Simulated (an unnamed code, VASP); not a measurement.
## Two plane-wave programs on KRb2

```
K Rb
1.0
    -3.16375    3.16375    3.58501
     3.16375   -3.16375    3.58501
     3.16375    3.16375   -3.58501
K Rb
1 2
Direct
  0.50000 0.50000 0.00000
  0.75000 0.25000 0.50000
  0.25000 0.75000 0.50000
```

Alike in both runs: task relaxation of cell and atoms; functional PBE; k mesh 4 × 4 × 4; occupations gaussian, width 0.1 eV; no spin polarisation.

|  | VASP | unnamed code |
| --- | --- | --- |
| version | VASP 6.6.1 | unnamed code |
| potentials or method | VASP PAW PBE potentials, release 64 (K_sv, Rb_sv) | scalar-relativistic, plane waves, PAW |
| plane-wave cutoff (eV) | 600 | 420 |
| valence electrons in the cell | 27 | 27 |

VASP gave:

```
gap on the k mesh at the Fermi level, each at its own relaxed structure (eV)  : none
relaxed volume (Å³/atom)                                                      : 103.30
relaxed length of the cell vector where the two differ most in proportion (Å) : 7.452
```

Q: What did the unnamed code give for the same quantities?

A: gap on the k mesh at the Fermi level, each at its own relaxed structure (eV): none; relaxed volume (Å³/atom): 102.11; relaxed length of the cell vector where the two differ most in proportion (Å): 7.425.

A gap of «none» marks a metal or a gap that the smearing closes.

Noted on VASP's run: the volume moved by over 15 %.

Run times:

- unnamed code: 44 s of wall time on 1 thread of an Intel Xeon Platinum 8175M (Skylake/Cascade Lake), started by `dft run input.yaml --threads 1 --pin off --max-ram 2560MiB --backend cpu --events-out ev --progress --plain --runs-dir out`.

Each time is that of a single run on a shared host, so it is rough. The unnamed code's time covers its whole relaxation, of 11 steps. The unnamed code was a development build. These times show the scale of the cost.
